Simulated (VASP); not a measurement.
A run of VASP 6.6.1 is set up as follows.

The input POSCAR:

```
MnAs
1.0
    3.6924452914      0.0000000000      0.0000000000
   -1.8462226457      3.1977514245      0.0000000000
    0.0000000000      0.0000000000      5.7452358679
Mn As
2 2
Direct
    0.0000000000      0.0000000000      0.0000000000
    0.0000000000      0.0000000000      0.5000000000
    0.3333333333      0.6666666667      0.2499981438
    0.6666666667      0.3333333333      0.7500018562
```

The input INCAR.step1:

```
SYSTEM = MnAs
PREC     = Accurate       ! precision mode
ENCUT    = 550            ! plane-wave cutoff, eV
ISMEAR   = 0              ! smearing method
SIGMA    = 0.05           ! smearing width, eV
LREAL    = .FALSE.        ! projectors in reciprocal space
LASPH    = .TRUE.         ! aspherical terms in the spheres
NELM     = 200            ! most SCF steps
ISPIN    = 2              ! spin polarisation
MAGMOM   = 3.28 -3.28 0 0 ! initial moments
LMAXMIX  = 4              ! l up to which the mixer works
NBANDS   = 30             ! bands
GGA      = PE             ! functional
ALGO     = Normal         ! electronic algorithm
EDIFF    = 1E-5           ! SCF threshold, eV
LWAVE    = .TRUE.         ! write WAVECAR
LCHARG   = .FALSE.        ! write CHGCAR
GGA_COMPAT= .FALSE.
```

INCAR.step2

```
SYSTEM = MnAs
PREC     = Accurate       ! precision mode
ENCUT    = 550            ! plane-wave cutoff, eV
EDIFF    = 1E-6           ! SCF threshold, eV
ISMEAR   = 0              ! smearing method
SIGMA    = 0.05           ! smearing width, eV
LREAL    = .FALSE.        ! projectors in reciprocal space
LASPH    = .TRUE.         ! aspherical terms in the spheres
NELM     = 200            ! most SCF steps
ALGO     = Normal         ! electronic algorithm
ISIF     = 2              ! what is computed and relaxed
LWAVE    = .FALSE.        ! write WAVECAR
LCHARG   = .TRUE.         ! write CHGCAR
ISPIN    = 2              ! spin polarisation
MAGMOM   = 3.28 -3.28 0 0 ! initial moments
LORBIT   = 11             ! projections on sites
LMAXMIX  = 4              ! l up to which the mixer works
METAGGA  = R2SCAN         ! meta-GGA
LMIXTAU  = .TRUE.       
IVDW     = 13             ! dispersion correction
VDW_S6   = 1.0          
VDW_S8   = 0.6018749    
VDW_A1   = 0.51559235   
VDW_A2   = 5.77342911   
LELF     = .TRUE.         ! ELF
LVHAR    = .TRUE.       
NBANDS   = 30             ! bands
ISTART   = 1            
GGA_COMPAT= .FALSE.
```

Contents of KPOINTS:

```
regular mesh
0
G
  8 8 4
  0 0 0
```

Potentials or basis: VASP PAW PBE potentials, release 64 (Mn_pv, As).

The run is started by

```bash
$ cat potpaw_PBE.64/Mn_pv/POTCAR potpaw_PBE.64/As/POTCAR > POTCAR
$ cp INCAR.step1 INCAR
$ mpirun -np 1 vasp_std > vasp.out
$ cp INCAR.step2 INCAR
$ mpirun -np 1 vasp_std > vasp.out
```

Task: Predict the band gap on the k mesh.

Result: Zero (filled and empty bands overlap).

Task: Predict the dispersion energy per atom.

Result: -0.138 eV.

Task: Estimate the pressure.

Result: -1.9 GPa.

Stress tensor (GPa, compression positive):
```
-1.81  0.00  0.00
 0.00 -1.81  0.00
 0.00  0.00 -2.16
```

Caveat: the antiferromagnetic order is the one typed at the start, and another may lie lower; the PAW data sets were made with another functional, which shifts forces and pressure a little.

Timing: the r2SCAN+D4 single point behind this (4 atoms in its input) needed 13 min (wall time) on one MPI rank of Intel Xeon 8259CL. The host was shared with other jobs.
